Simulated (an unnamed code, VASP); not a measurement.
## Two plane-wave programs on TeWO

```xyz
3
Lattice="3.1730 0.0000 0.0000 -1.5865 2.7341 0.0000 0.0000 0.0000 30.6455" Properties=species:S:1:pos:R:3 pbc="T T T"
W     0.0000    1.8217    9.2976
O     1.5865    0.9123   10.3646
Te    1.5865    0.9115    7.3378
```

Change from the starting cell: uniaxial_y strain -0.5%.

Alike in both runs: task single point; functional r2SCAN; k mesh 12 × 12 × 1; no spin polarisation.

|  | VASP | unnamed code |
| --- | --- | --- |
| version | VASP 6.6.1 | unnamed code |
| potentials or method | VASP PAW PBE potentials, release 64 (W_sv, O, Te) | plane waves, PAW |
| plane-wave cutoff (eV) | 520 | 500 |
| occupations | gaussian, width 0.01 eV | fixed |
| valence electrons in the cell | 26 | 36 |

|  | VASP | unnamed code | unnamed code less VASP |
| --- | --- | --- | --- |
| gap on the k mesh at the Fermi level (eV) | 0.86 | 0.86 | +0.003 |
| rms of the force components (eV/Å) | 0.056 | 0.000 | -0.0561 |

VASP's potentials were made for PBE, not for r2SCAN. Atom by atom the forces differ by 0.056 eV/Å (rms over components). VASP's potentials hold 26 valence electrons a cell and the unnamed code's 36, so a difference there can come from the potentials and not from the codes.

Neither program's run includes spin-orbit coupling.

Time and hardware:

- unnamed code: 34 s of wall time on 4 threads of an Intel Xeon at 2.5 GHz (Skylake/Cascade Lake), started by `dft run input.yaml --threads 4 --pin off --max-ram 5529MiB --backend cpu --events-out ev --progress --plain --runs-dir out`.

Each run was timed once on a host shared with other jobs, which can slow it. A time includes anything else that the run computed. The unnamed code was a development build.
